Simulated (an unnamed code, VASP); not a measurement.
Ru: VASP beside the unnamed code

INCAR

```
SYSTEM = Ru
PREC = Accurate ; ENCUT = 520
EDIFF = 1E-6 ; ISMEAR = 0
SIGMA = 0.15 ; LREAL = .FALSE.
LASPH = .TRUE. ; NELM = 60
ALGO = Fast ; ISIF = 2
LWAVE = .FALSE. ; LCHARG = .FALSE.
GGA = PE ; NBANDS = 21
```

The input KPOINTS:

```
regular mesh
0
G
  18 18 10
  0 0 0
```

The input POSCAR:

```
Ru
1.0
    2.8467000000      0.0000000000      0.0000000000
   -1.4233500000      2.4653145169      0.0000000000
    0.0000000000      0.0000000000      4.2966597850
Ru
2
Direct
    0.3333333333      0.6666666667      0.2500000000
    0.6666666667      0.3333333333      0.7500000000
```

Input for the unnamed code:

```yaml
crystal:
  lattice:
    - [2.8467, 0.0, 0.0]
    - [-1.42335, 2.4653145169, 0.0]
    - [0.0, 0.0, 4.296659785]
  atoms:
    - { symbol: Ru, position: [0.3333333333, 0.6666666667, 0.25] }
    - { symbol: Ru, position: [0.6666666667, 0.3333333333, 0.75] }
basis:
  ecutwfc: 420
kpoints:
  mp_grid: { grid: [18, 18, 10] }
hamiltonian:
  xc: pbe
  pseudopotentials: { kind: paw, paw: { folder: soft_1 } }
scf:
  occupations: { method: gaussian, width: 0.15 }
output:
  forces: true
  stress: true
  eigenvalues: true
```

Alike in both runs: task single point; functional PBE; k mesh 18 × 18 × 10; occupations gaussian, width 0.15 eV; no spin polarisation.

|  | VASP | unnamed code |
| --- | --- | --- |
| version | VASP 6.6.1 | unnamed code |
| potentials or method | VASP PAW PBE potentials, release 64 (Ru_pv) | scalar-relativistic, plane waves, PAW |
| plane-wave cutoff (eV) | 520 | 420 |
| valence electrons in the cell | 28 | 32 |

```csv
,VASP,unnamed code,unnamed code less VASP
gap on the k mesh at the Fermi level (eV),none,none,-
pressure (GPa),-21.8,-21.7,+0.07
"traceless stress, the component that is largest in VASP (GPa)",8.29,8.30,+0.011
```

A gap of «none» marks a metal or a gap that the smearing closes. VASP's potentials hold 28 valence electrons a cell and the unnamed code's 32, so a difference there can come from the potentials and not from the codes.

Time and hardware:

|  | VASP | unnamed code |
| --- | --- | --- |
| wall time | not given | 12 s |
| run on | 1 core | 1 thread |
| processor | Intel Xeon Platinum 8488C (Sapphire Rapids) | Arm Neoverse N1 |
| launch command | `mpirun -np 1 vasp_std > vasp.out` | `dft run input.yaml --threads 1 --pin off --max-ram 2048MiB --backend cpu --events-out ev --progress --plain --runs-dir out` |

Each time is that of a single run on a shared host, so it is rough. A time includes anything else that the run computed. The unnamed code was a development build.
